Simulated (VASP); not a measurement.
# NaI (I4mm) in VASP: a run that goes wrong, beside a sound one

Two runs on NaI: the first has a flaw, the second is sound.

Everything below comes from runs of VASP 6.6.1. Logs are shortened: lines on timing, memory, paths and dates and some standing lists are left out, and cuts for length are marked.

## 1. The cell of the first run

It takes space group I4mm (No. 107, tetragonal). The conventional cell has a = 4.577 Å, b = 4.577 Å, c = 6.408 Å, α = 90.00°, β = 90.00°, γ = 90.00°. I (site symmetry 4mm) has 6 Na at 3.12 to 3.28 Å within 4.1 Å. Na (site symmetry 4mm) has 6 I at 3.12 to 3.28 Å within 4.1 Å.

## 2. A run with an altered input

Contents of INCAR:

```
SYSTEM = NaI
METAGGA = R2SCAN
ISMEAR = -5
SIGMA = 0.03
LWAVE = .False.
LCHARG = .False.
ISIF = 2
PREC = Accurate
LASPH = .True.
LREAL = .False.
ALGO = Normal
EDIFF = 1E-6
NELM = 77
GGA_COMPAT = .False.
ENCUT = 340
EFERMI = MIDGAP
LMIXTAU = .True.
```

Contents of KPOINTS:

```
Automatic mesh
0
Gamma
  1 1 1
  0 0 0
```

Contents of POSCAR:

```
NaI
1.0
    0.0000000000      3.2364000000      3.2040360000
    3.2364000000      0.0000000000      3.2040360000
    3.2364000000      3.2364000000      0.0000000000
I Na
1 1
Direct
    0.5000000000      0.5000000000      0.5000000000
    0.0123594100      0.0123594100     -0.0123594100
```

Potentials or basis: VASP PAW PBE potentials, release 64 (I, Na_pv).

Started as:

```sh
cat potpaw_PBE.64/I/POTCAR potpaw_PBE.64/Na_pv/POTCAR > POTCAR
mpirun -np 1 vasp_std > vasp.out
```

OUTCAR:

```text
SYSTEM = NaI
   METAGGA = R2SCAN
   ISMEAR = -5
   ISIF = 2
   PREC = Accurate
   LASPH = .True.
   LREAL = .False.
   EDIFF = 1E-6
   NELM = 77
   ENCUT = 340
   EFERMI = MIDGAP

|       ---->  I REFUSE TO CONTINUE WITH THIS SICK JOB ... BYE!!! <----       |
|                                                                             |
 -----------------------------------------------------------------------------
```

On the terminal:

```text
POSCAR found type information on POSCAR I Na
 POSCAR found :  2 types and       2 ions
[... 25 lines left out ...]

1
```

stdout:

```text
POSCAR found type information on POSCAR I Na
 POSCAR found :  2 types and       2 ions
 scaLAPACK will be used
 -----------------------------------------------------------------------------
|                                                                             |
|                                                                             |
[... 17 lines left out ...]
|                                                                             |
|       ---->  I REFUSE TO CONTINUE WITH THIS SICK JOB ... BYE!!! <----       |
|                                                                             |
 -----------------------------------------------------------------------------

1
```

Wall time 0.6 s (1 thread of Intel Xeon 6975P-C (Granite Rapids), shared host).

The program refused the input. The fault, put in on purpose: tetrahedra on too few k points (ISMEAR = -5; KPAR = left out; k = 1 × 1 × 1).

## 3. Single point, r2SCAN (last atom moved by 0.08 Å along z, cell strained by -1.0% along z)

Contents of INCAR:

```
SYSTEM = NaI
METAGGA = R2SCAN
ISMEAR = 0
SIGMA = 0.03
LWAVE = .False.
LCHARG = .False.
ISIF = 2
PREC = Accurate
LASPH = .True.
LREAL = .False.
ALGO = Normal
EDIFF = 1E-7
NELM = 120
GGA_COMPAT = .False.
ENCUT = 650
EFERMI = MIDGAP
LMIXTAU = .True.
```

Contents of KPOINTS:

```
Automatic mesh
0
Gamma
  12 12 12
  0 0 0
```

POSCAR is that of step 2.

Potentials or basis: VASP PAW PBE potentials, release 64 (I, Na_pv).

Started as:

```sh
cat potpaw_PBE.64/I/POTCAR potpaw_PBE.64/Na_pv/POTCAR > POTCAR
mpirun -np 1 vasp_std > vasp.out
```

Run time: 8.4 min. Hardware: 1 thread of Intel Xeon 6975P-C (Granite Rapids), shared host; peak memory 0.38 GiB.

The run converged. Its results:

```
Free energy            : -31.0848 eV
Pressure               : 0.0 GPa
Largest force          : 0.091 eV/Å
Band gap on the k mesh : 4.47 eV
```

Forces on the atoms (eV/Å):
```
I    0.000  0.000  0.091
Na   0.000  0.000 -0.091
```

Stress tensor (GPa, compression positive):
```
-0.16  0.00  0.00
 0.00 -0.16  0.00
 0.00  0.00  0.26
```

Levels at points of the mesh, in eV from the valence-band top:
```tsv
k point	band 4	band 5	band 6	band 7	band 8	band 9	band 10	band 11
(0.00, 0.00, 0.00)	-11.38	-0.01	0.00	0.00	4.47	8.45	8.45	8.52
(0.50, 0.00, 0.00)	-11.03	-2.22	-0.32	-0.30	5.69	8.03	8.12	9.85
(0.50, 0.50, 0.00)	-10.94	-1.97	-0.79	-0.79	5.22	5.98	10.84	12.21
(0.50, 0.00, 0.50)	-10.95	-1.97	-0.79	-0.75	5.24	6.01	10.77	12.19
```

Caveat: the cell differs from its parent crystal (last atom moved by 0.08 Å along z, cell strained by -1.0% along z); the PAW data sets were made with another functional, which shifts forces and pressure a little; spin-orbit coupling is left out, which moves the levels of the heavy elements. A k mesh can miss the band edges.
